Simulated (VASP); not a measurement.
A run of VASP 6.6.1 is set up as follows.

The input INCAR:

```
ALGO = Normal
EDIFF = 1E-6
ENCUT = 520
GGA = PE
ISIF = 2
ISMEAR = 0
LASPH = True
LCHARG = True
LELF = True
LREAL = False
LVHAR = True
LWAVE = False
NBANDS = 15
NELM = 100
PREC = Accurate
SIGMA = 0.05
```

Contents of KPOINTS:

```
k-points
0
Gamma
  12 12 8
```

POSCAR

```
BaB2
1.0
    3.2610755139      0.0475189197     -0.0143345821
   -1.5893851653      2.8238655752     -0.0203552124
   -0.0219217317     -0.0486012149      5.0072195846
Ba B
1 2
Direct
    0.0193765071     -0.0377431868      0.0020437886
    0.3177473034      0.6846231113      0.4997173331
    0.6628761894      0.3531200755      0.4982388782
```

Potentials or basis: VASP PAW PBE potentials, release 64 (Ba_sv, B).

The run is started by

```bash
$ cat potpaw_PBE.64/Ba_sv/POTCAR potpaw_PBE.64/B/POTCAR > POTCAR
$ mpirun -np 1 vasp_std > vasp.out
```

(1) What does it give for the pressure?

(2) Predict the band gap on the k mesh.

(3) What does it give for the largest force?

## Answers

(1) 1.0 GPa.

(2) zero (bands 8 and 9 overlap by 2.25 eV).

(3) 0.498 eV/Å.

Caveat: the cell differs from its parent crystal (atoms moved at random and the cell strained at random); spin-orbit coupling is left out, which moves the levels of the heavy elements.

Time and hardware: the PBE single point behind this (3 atoms in its input) needed 3.1 min of wall time on one MPI rank of Intel Xeon Platinum 8488C (Sapphire Rapids). The host was shared with other jobs, which can slow a run.
